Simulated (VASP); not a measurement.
Si16C16O (a cell with a defect): single point with PBE

System: Si16C16O (a cell with a defect).

```
Si C O
1.0
    -4.37971    4.37971   -4.37971
     4.37971    4.37971    4.37971
     4.37971   -4.37971   -4.37971
Si C O
16 16 1
Direct
  0.99990 0.99588 0.74584
  0.99990 0.24904 0.48998
  0.99990 0.48906 0.24998
  0.99990 0.74488 0.99680
  0.25307 0.99809 0.50316
  0.23991 0.24906 0.24998
  0.25308 0.50224 0.99902
  0.25087 0.75320 0.75412
  0.49578 0.99589 0.24999
  0.49576 0.24904 0.99681
  0.50402 0.50001 0.75411
  0.50404 0.75319 0.50095
  0.75988 0.00904 0.00996
  0.74672 0.24906 0.74584
  0.74893 0.50223 0.50315
  0.74673 0.74492 0.24999
  0.99990 0.98299 0.98393
  0.99990 0.24905 0.74987
  0.99990 0.51513 0.51604
  0.99990 0.74895 0.24998
  0.24990 0.99905 0.74999
  0.26596 0.24905 0.51604
  0.26596 0.51511 0.24998
  0.24993 0.74908 0.99999
  0.49990 0.99905 0.49998
  0.49980 0.24905 0.24998
  0.49990 0.49905 0.99998
  0.50001 0.74916 0.75009
  0.73384 0.98299 0.24998
  0.73385 0.24905 0.98392
  0.74987 0.49905 0.74995
  0.74990 0.74905 0.49999
  0.99991 0.24907 0.25001
```

* Program: VASP 6.6.1
* Task: single point
* Functional: PBE
* Potentials or basis: VASP PAW PBE potentials, release 64 (Si, C, O)
* Cutoff: 520 eV
* k mesh: 1 × 1 × 1, shifted
* Occupations: fermi-dirac, width 0.01 eV
* Spin: no spin polarisation

* Largest force: 0.039 eV/Å

Forces on the atoms (eV/Å):
```
Si   0.005 -0.011 -0.010
Si   0.025 -0.017 -0.019
Si   0.023  0.022  0.022
Si   0.009  0.013  0.014
Si   0.008  0.011  0.005
Si  -0.020  0.022 -0.019
Si   0.010 -0.002 -0.010
Si  -0.003 -0.010  0.012
Si  -0.008  0.001 -0.010
Si  -0.008  0.012 -0.001
Si  -0.008 -0.010  0.002
Si  -0.008 -0.002  0.013
Si  -0.018 -0.017  0.021
Si   0.009 -0.010 -0.002
Si  -0.002  0.011 -0.009
Si   0.008  0.004  0.010
C   -0.006 -0.003 -0.001
C   -0.012  0.004  0.005
C    0.022  0.005  0.001
C   -0.014 -0.014 -0.014
C   -0.005 -0.003 -0.003
C    0.000 -0.002 -0.004
C    0.006  0.023  0.004
C   -0.005 -0.009 -0.005
C   -0.005 -0.005 -0.005
C    0.004 -0.014  0.005
C   -0.005 -0.005 -0.005
C    0.004  0.003 -0.012
C   -0.002  0.004 -0.002
C    0.005  0.004  0.022
C   -0.005 -0.005 -0.009
C   -0.005 -0.003 -0.003
O    0.002  0.003  0.005
```

Levels at points of the mesh, in eV from the Fermi level:
```
           k point  band 65  band 66  band 67  band 68  band 69  band 70  band 71  band 72
(0.25, 0.25, 0.25)    -0.71    -0.28    -0.28    -0.28     3.46     3.46     3.46     3.51
```

It took 94 s on 1 thread of Intel Xeon 8481C, with other jobs on the host, peak memory 0.4 GiB.

Caveat: the k points lie up to 1.01 Å⁻¹ apart, too coarse for converged energies, forces and pressures; the cell carries a net charge on a neutralising background, which shifts energy and pressure; the cell is charged against a uniform background, so pressure and absolute levels hang on convention.
